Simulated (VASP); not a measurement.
# Si (a cell with a defect) in VASP: notebook

The runs below take Si (a cell with a defect) through single point, with PBEsol.

Everything below comes from runs of VASP 6.6.1. Logs are shortened: lines on timing, memory, paths and dates and some standing lists are left out, and cuts for length are marked.

### Step 1. The cell of the first run

The cell holds a defect, 17 atoms: a = 7.679 Å, b = 7.679 Å, c = 7.679 Å, α = 60.00°, β = 60.00°, γ = 60.00°.

### Step 2. Single point, PBEsol

Contents of INCAR:

```
ALGO = Normal
EDIFF = 1E-6
ENCUT = 400
GGA = PS
GGA_COMPAT = F
ISIF = 2
ISMEAR = 0
LASPH = T
LCHARG = F
LREAL = F
LWAVE = F
NBANDS = 48
NELM = 120
PREC = Accurate
SIGMA = 0.05
```

Contents of KPOINTS:

```
k-points
0
Gamma
  2 2 2
```

Contents of POSCAR:

```
Si
1.0
    0.0000000000      5.4300000000      5.4300000000
    5.4300000000      0.0000000000      5.4300000000
    5.4300000000      5.4300000000      0.0000000000
Si
17
Direct
   -0.0078837017     -0.0087045120      0.0248542357
    0.1227839779      0.1218320442      0.1349701657
    0.0015864641      0.0006118785      0.5073851750
    0.1163325046      0.1153267956      0.6524711786
    0.0185358195      0.4931649171     -0.0053485267
    0.1227528545      0.6199629834      0.1349699816
    0.0015868324      0.4898765193      0.5073767035
    0.1662498158      0.6064621547      0.6202153775
    0.4940525783      0.0177174033     -0.0054129834
    0.6208017495      0.1218627072      0.1349662063
    0.4908754144      0.0005988029      0.5073818600
    0.6074941989      0.1653218232      0.6201498158
    0.4940616943      0.4931764273     -0.0054025783
    0.6519347145      0.6511533149      0.0453437385
    0.5247932781      0.5238862799      0.4269334254
    0.6075418969      0.6064720994      0.6201617864
    0.7889312155      0.7880328729      0.6345474217
```

Potentials or basis: VASP PAW PBE potentials, release 64 (Si).

Launch:

```sh
> cat potpaw_PBE.64/Si/POTCAR > POTCAR
> mpirun -np 1 vasp_std > vasp.out
```

OUTCAR:

```text
EDIFF = 1E-6
   ENCUT = 400
   GGA = PS
   ISIF = 2
   ISMEAR = 0
   LASPH = T
   LREAL = F
   NELM = 120
   PREC = Accurate

 ion  position               nearest neighbor table
   1  0.992  0.991  0.025-  10 2.33   2 2.33   6 2.33   4 2.33
   2  0.123  0.122  0.135-   1 2.33   9 2.33   5 2.33   3 2.34
   3  0.002  0.001  0.507-   2 2.34   4 2.35  17 2.40  12 2.48   8 2.48
   4  0.116  0.115  0.652-   1 2.33  11 2.35   3 2.35   7 2.35
   5  0.019  0.493  0.995-   2 2.33   6 2.33  14 2.35   8 2.35
   6  0.123  0.620  0.135-   1 2.33  13 2.33   5 2.33   7 2.34
   7  0.002  0.490  0.507-   6 2.34   4 2.35  17 2.40  16 2.48   8 2.48
   8  0.166  0.606  0.620-  15 2.30   5 2.35  17 2.48   7 2.48   3 2.48
   9  0.494  0.018  0.995-   2 2.33  10 2.33  14 2.35  12 2.35
  10  0.621  0.122  0.135-   1 2.33   9 2.33  13 2.33  11 2.34
  11  0.491  0.001  0.507-  10 2.34   4 2.35  17 2.40  12 2.48  16 2.48
  12  0.607  0.165  0.620-  15 2.30   9 2.35  17 2.48   3 2.48  11 2.48
  13  0.494  0.493  0.995-   6 2.33  10 2.33  14 2.35  16 2.35
  14  0.652  0.651  0.045-   9 2.35  13 2.35   5 2.35  15 2.39  17 2.58
  15  0.525  0.524  0.427-   8 2.30  12 2.30  16 2.30  14 2.39
  16  0.608  0.606  0.620-  15 2.30  13 2.35  17 2.48   7 2.48  11 2.48
  17  0.789  0.788  0.635-  11 2.40   3 2.40   7 2.40  12 2.48   8 2.48  16 2.48  14 2.58

  LATTYP: Found a face centered cubic cell.
 ALAT       =    10.8600000000

  Lattice vectors:

 A1 = (   0.0000000000,   5.4300000000,   5.4300000000)
 A2 = (   5.4300000000,   0.0000000000,   5.4300000000)
 A3 = (   5.4300000000,   5.4300000000,   0.0000000000)

Analysis of symmetry for initial positions (statically):
=====================================================================
 Subroutine PRICEL returns:
 Original cell was already a primitive cell.

 Routine SETGRP: Setting up the symmetry group for a
 face centered cubic supercell.

 Subroutine GETGRP returns: Found  1 space group operations
 (whereof  1 operations were pure point group operations)
 out of a pool of 48 trial point group operations.

The static configuration has the point symmetry C_1 .

Analysis of symmetry for dynamics (positions and initial velocities):
=====================================================================
 Subroutine PRICEL returns:
 Original cell was already a primitive cell.

 Routine SETGRP: Setting up the symmetry group for a
 face centered cubic supercell.

 Subroutine GETGRP returns: Found  1 space group operations
 (whereof  1 operations were pure point group operations)
[... 121 lines left out ...]
   ISIF   =      2    stress and relaxation
   ISYM   =      2    0-nonsym 1-usesym 2-fastsym
   POTIM  = 0.5000    time-step for ionic-motion
   TEBEG  =    0.0;   TEEND  =   0.0 temperature during run
   PSTRESS=    0.0 pullay stress
   NELECT =      68.0000    total number of electrons
   NUPDOWN=      -1.0000    fix difference up-down
   EMIN   =  10.00;   EMAX   =-10.00  energy-range for DOS
   EFERMI =   0.00;   METHOD = LEGACY
   ISMEAR =     0;   SIGMA  =   0.05  broadening in eV -4-tet -1-fermi 0-gaus
   EFERMI_NEDOS =   21; number of points for ismear=-14 and -15
   IALGO  =     38    algorithm
   IMIX   =      4    mixing-type and parameters
     AMIX     =   0.40;   BMIX     =  1.00
     AMIX_MAG =   1.60;   BMIX_MAG =  1.00
  volume/ion in A,a.u.               =      18.84       127.11
  Fermi-wavevector in a.u.,A,eV,Ry     =   0.976715  1.845724 12.979587  0.953973
  Thomas-Fermi vector in A             =   2.107356
   LORBIT       =      0    0 simple, 1 ext, 2 COOP (PROOUT), +10 PAW based schemes
   GGA     = PS    functional components
   LHFCALC =     F    Hartree Fock is set to
   AEXX    =    0.0000 exact exchange contribution
   IVDW    =     0    specifies the selected vdW correction
   LEPSILON=     F    determine dielectric tensor
   LRPA    =     F    only Hartree local field effects (RPA)
 non-spin polarized calculation
 Gauss-broadening in eV      SIGMA  =   0.05
  energy-cutoff  :      400.00
  volume of cell :      320.21
 maximum number of plane-waves:      5817
   NGX = 25   NGY = 25   NGZ = 25

 number of electron      68.0000000 magnetization

 Free energy of the ion-electron system (eV)
  ---------------------------------------------------
  ext. energy  EPLUGINS =         0.00000000
  ---------------------------------------------------
  free energy    TOTEN  =       -93.66479734 eV

  energy without entropy =      -93.65421310  energy(sigma->0) =      -93.65950522

 E-fermi :   6.6765     XC(G=0):  -9.8256

 val. band max:        6.6033184079   @ k =   0.0000   0.0000   0.0000
 cond. band min:       6.6904229587   @ k =   0.0000   0.5000   0.5000
 fundamental gap:      0.0871045508
 Fermi energy:         6.6764608889

 k-point     1 :       0.0000    0.0000    0.0000
  band No.  band energies     occupation
      1      -6.2971      2.00000
      2      -3.9093      2.00000
      3      -3.6374      2.00000
      4      -3.6368      2.00000
      5      -3.4597      2.00000
      6      -2.8046      2.00000
[... 381 lines left out ...]
     45      10.1834      0.00000
     46      10.2893      0.00000
 [bands above 46 left out]

------------------------ aborting loop because EDIFF is reached ----------------------------------------

  FORCE on cell =-STRESS in cart. coord.  units (eV):
  Direction    XX          YY          ZZ          XY          YZ          ZX
  --------------------------------------------------------------------------------------
  -------------------------------------------------------------------------------------
  Total        4.8439518      4.8482701      4.8475103     -0.8825308      0.8868500      0.8793029
  in kB       24.2371141     24.2587211     24.2549196     -4.4158158      4.4374276      4.3996650
  external PRESSURE =      24.2502516 kB  Pullay stress =       0.0000000 kB

 VOLUME and BASIS-vectors are now :
 -----------------------------------------------------------------------------
  energy-cutoff  :      400.00
  volume of cell :      320.21
      direct lattice vectors                 reciprocal lattice vectors
     0.000000000  5.430000000  5.430000000    -0.092081031  0.092081031  0.092081031
     5.430000000  0.000000000  5.430000000     0.092081031 -0.092081031  0.092081031
     5.430000000  5.430000000  0.000000000     0.092081031  0.092081031 -0.092081031

 POSITION                                       TOTAL-FORCE (eV/Angst)
 -----------------------------------------------------------------------------------
      5.51769      5.52215     10.76993         0.010899      0.013477     -0.012494
      1.39444      1.39960      1.32827        -0.004800     -0.009489     -0.006685
      2.75842      2.76372      0.01194        -0.003766     -0.001870     -0.010922
      4.16914      4.17460      1.25791         0.001464      0.000476     -0.000979
      8.07884      5.50161      2.77853        -0.005162      0.008592      0.005300
      4.09929      1.39944      4.03295         0.005165     -0.008450      0.006642
[... 9 lines left out ...]
      6.66062      6.66643      6.59210        -0.005706     -0.007159      0.002392
      7.72461      7.72949      8.56292        -0.009984     -0.006847      0.007687
 -----------------------------------------------------------------------------------
    total drift:                                0.000018     -0.000039      0.000019

  FREE ENERGIE OF THE ION-ELECTRON SYSTEM (eV)
  ---------------------------------------------------
  free  energy   TOTEN  =       -93.6647973437 eV

  energy  without entropy=      -93.6542130950  energy(sigma->0) =      -93.65950522
```

Wall time 1.9 min (1 thread of Intel Xeon 8481C, shared host); peak memory 0.34 GiB.

Results:

```yaml
Free_energy: -93.6648 eV
Pressure: 2.4 GPa
Largest_force: 0.021 eV/Å
Band_gap_on_the_k_mesh: zero (bands 34 and 35 overlap by 0.09 eV)
```

Forces on the atoms (eV/Å):
```
Si   0.011  0.013 -0.012
Si  -0.005 -0.009 -0.007
Si  -0.004 -0.002 -0.011
Si   0.001  0.000 -0.001
Si  -0.005  0.009  0.005
Si   0.005 -0.008  0.007
Si   0.012 -0.002  0.003
Si  -0.006 -0.003  0.006
Si   0.007 -0.006  0.006
Si  -0.006  0.007  0.009
Si  -0.003  0.010  0.002
Si  -0.001 -0.007  0.007
Si  -0.005 -0.005 -0.008
Si   0.008  0.013 -0.011
Si   0.005  0.005 -0.005
Si  -0.006 -0.007  0.002
Si  -0.010 -0.007  0.008
```

Caveat: the k points lie up to 0.50 Å⁻¹ apart; the PAW data sets were made with another functional, which shifts forces and pressure a little.

### Step 3. Single point, PBEsol

Contents of INCAR:

```
SYSTEM = Si
ALGO = Normal
EDIFF = 1E-6
ENCUT = 400
GGA = PS
GGA_COMPAT = .FALSE.
ISIF = 2
ISMEAR = 0
LASPH = .TRUE.
LCHARG = .FALSE.
LREAL = .FALSE.
LWAVE = .FALSE.
NBANDS = 48
NELM = 120
PREC = Accurate
SIGMA = 0.05
```

Contents of KPOINTS:

```
k-points
0
G
  2 2 2
  0 0 0
```

Contents of POSCAR:

```
Si
1.0
    0.0000000000      5.4300000000      5.4300000000
    5.4300000000      0.0000000000      5.4300000000
    5.4300000000      5.4300000000      0.0000000000
Si
17
Direct
   -0.0145418969     -0.0155244015      0.0429417127
    0.1258849908      0.1248844383      0.1326604972
    0.0067809392      0.0058597606      0.5039643646
    0.1102577348      0.1093667587      0.6671820442
    0.0168943831      0.4960420810     -0.0104665746
    0.1255574586      0.6138241252      0.1341948435
    0.0063675875      0.4798202578      0.5054469613
    0.1561375691      0.6121837937      0.6171848987
    0.4970417127      0.0158989871     -0.0104652855
    0.6148026703      0.1245463168      0.1342286372
    0.4807231123      0.0054277164      0.5054829650
    0.6131055249      0.1552084715      0.6171876611
    0.4967133517      0.4956989871     -0.0094126151
    0.6492188766      0.6482216390      0.0530487109
    0.5217399632      0.5208189687      0.4344830571
    0.6124940147      0.6115562615      0.6182619705
    0.8028385820      0.8019240331      0.5905052486
```

Potentials or basis: VASP PAW PBE potentials, release 64 (Si).

Launch:

```sh
> cat potpaw_PBE.64/Si/POTCAR > POTCAR
> mpirun -np 1 vasp_std > vasp.out
```

It used 120 s of CPU time on 1 thread of Intel Xeon 8481C (shared host).

It converged, with:

| Property | Result |
| --- | --- |
| Free energy | -93.6284 eV |
| Pressure | 2.8 GPa |
| Largest force | 0.054 eV/Å |
| Band gap on the k mesh | 0.07 eV |

Forces in eV/Å, atoms in the order of the input:
```
Si   0.007  0.006 -0.005
Si   0.009  0.009 -0.007
Si   0.007  0.008 -0.009
Si   0.007  0.008 -0.002
Si  -0.007  0.009  0.003
Si   0.000  0.004 -0.007
Si   0.011  0.002  0.000
Si  -0.010  0.010  0.009
Si   0.009 -0.007  0.003
Si   0.004  0.001 -0.006
Si   0.002  0.011  0.000
Si   0.011 -0.010  0.009
Si  -0.010 -0.011 -0.011
Si  -0.032 -0.033  0.028
Si  -0.025 -0.024  0.024
Si  -0.009 -0.009 -0.003
Si   0.026  0.028 -0.027
```

Stress tensor (GPa, compression positive):
```
 2.79 -0.38  0.38
-0.38  2.79  0.38
 0.38  0.38  2.77
```

Levels at points of the mesh, in eV from the valence-band top:
| k point | band 30 | band 31 | band 32 | band 33 | band 34 | band 35 | band 36 | band 37 | band 38 | band 39 |
| --- | --- | --- | --- | --- | --- | --- | --- | --- | --- | --- |
| (0.00, 0.00, 0.00) | -1.30 | -1.15 | -0.53 | -0.53 | -0.33 | 0.07 | 0.07 | 0.35 | 0.36 | 0.93 |
| (0.50, 0.00, 0.00) | -1.31 | -1.22 | -1.18 | -0.73 | -0.15 | 0.37 | 0.74 | 1.03 | 1.19 | 1.45 |
| (0.00, 0.50, 0.00) | -1.31 | -1.22 | -1.18 | -0.73 | -0.15 | 0.37 | 0.74 | 1.03 | 1.19 | 1.45 |
| (0.00, 0.00, 0.50) | -1.25 | -1.25 | -1.10 | -1.10 | 0.00 | 0.51 | 0.52 | 1.30 | 1.31 | 1.36 |
| (0.50, 0.50, 0.50) | -1.30 | -1.22 | -1.18 | -0.73 | -0.14 | 0.37 | 0.74 | 1.02 | 1.19 | 1.45 |
| (0.50, 0.50, 0.00) | -1.72 | -1.71 | -1.54 | -0.41 | -0.05 | 0.60 | 1.51 | 1.60 | 1.71 | 2.07 |
| (0.00, 0.50, 0.50) | -1.72 | -1.71 | -1.54 | -0.42 | -0.05 | 0.60 | 1.51 | 1.60 | 1.71 | 2.07 |
| (0.50, 0.00, 0.50) | -1.72 | -1.71 | -1.54 | -0.42 | -0.05 | 0.60 | 1.51 | 1.60 | 1.71 | 2.07 |

Caveat: the k points lie up to 0.50 Å⁻¹ apart; the PAW data sets were made with another functional, which shifts forces and pressure a little.

### Step 4. Single point, PBEsol

Contents of INCAR:

```
SYSTEM = Si
PREC = Accurate
ENCUT = 400
EDIFF = 1E-6
ISMEAR = 0
SIGMA = 0.05
LREAL = .FALSE.
LASPH = .TRUE.
NELM = 120
ALGO = Normal
ISIF = 2
LWAVE = .FALSE.
LCHARG = .TRUE.
GGA = PS
LELF = .TRUE.
LVHAR = .TRUE.
NBANDS = 48
GGA_COMPAT = .FALSE.
```

Contents of KPOINTS:

```
regular mesh
0
G
  2 2 2
  0 0 0
```

Contents of POSCAR:

```
Si
1.0
    0.0000000000      5.4300000000      5.4300000000
    5.4300000000      0.0000000000      5.4300000000
    5.4300000000      5.4300000000      0.0000000000
Si
17
Direct
   -0.0109853591     -0.0121078269      0.0325330571
    0.1266207182      0.1254376611      0.1281387661
    0.0056046961      0.0048829650      0.4993240331
    0.1110461326      0.1103488950      0.6581811234
    0.0159679558      0.4969946593     -0.0083534070
    0.1258772560      0.6169724678      0.1332837017
    0.0062186004      0.4812029466      0.5042836096
    0.1544234807      0.6107722836      0.6194954880
    0.4981990792      0.0147598527     -0.0084034991
    0.6180771639      0.1246318600      0.1333839779
    0.4818904236      0.0054156538      0.5043817680
    0.6115644567      0.1537662983      0.6194434622
    0.4974902394      0.4962465930     -0.0065946593
    0.6478498158      0.6466142726      0.0604162983
    0.5198000000      0.5191653775      0.4402548803
    0.6118700737      0.6109470534      0.6211741252
    0.8005019337      0.7997067219      0.5954864641
```

Launch:

```sh
> cat potpaw_PBE.64/Si/POTCAR > POTCAR
> mpirun -np 1 vasp_std > vasp.out
```

Wall time 2 min (1 thread of Intel Xeon 8481C, shared host); peak memory 0.34 GiB.

Results (log left out):

- Free energy: -93.6169 eV
- Pressure: 3.0 GPa
- Largest force: 0.063 eV/Å
- Band gap on the k mesh: 0.02 eV

Forces on the atoms (eV/Å):
```
Si   0.025  0.022 -0.017
Si   0.017  0.018 -0.019
Si   0.025  0.027 -0.015
Si   0.043  0.044  0.013
Si  -0.018 -0.008  0.001
Si  -0.007 -0.002 -0.020
Si   0.017  0.002 -0.014
Si  -0.015  0.010  0.043
Si  -0.006 -0.019  0.001
Si  -0.002 -0.008 -0.020
Si  -0.001  0.023 -0.012
Si   0.006 -0.015  0.039
Si  -0.024 -0.025 -0.012
Si  -0.036 -0.040  0.025
Si  -0.037 -0.035  0.029
Si  -0.031 -0.033 -0.012
Si   0.044  0.038 -0.011
```

Stress tensor (GPa, compression positive):
```
 3.02 -0.35  0.41
-0.35  3.02  0.42
 0.41  0.42  3.03
```

Levels at points of the mesh, in eV from the valence-band top:
```tsv
k point	band 32	band 33	band 34	band 35	band 36	band 37
(0.00, 0.00, 0.00)	-0.58	-0.58	-0.39	0.02	0.04	0.27
(0.50, 0.00, 0.00)	-1.24	-0.82	-0.18	0.31	0.70	0.97
(0.00, 0.50, 0.00)	-1.24	-0.82	-0.18	0.31	0.70	0.97
(0.00, 0.00, 0.50)	-1.16	-1.16	0.00	0.50	0.51	1.21
(0.50, 0.50, 0.50)	-1.24	-0.82	-0.17	0.30	0.69	0.98
(0.50, 0.50, 0.00)	-1.61	-0.49	-0.08	0.58	1.42	1.54
(0.00, 0.50, 0.50)	-1.61	-0.48	-0.08	0.58	1.44	1.55
(0.50, 0.00, 0.50)	-1.61	-0.48	-0.08	0.58	1.44	1.55
```

Caveat: the k points lie up to 0.50 Å⁻¹ apart; the PAW data sets were made with another functional, which shifts forces and pressure a little.

[end of part 1 of 2]

The gap in the log of VASP goes by the Fermi energy; the results here count the filled bands.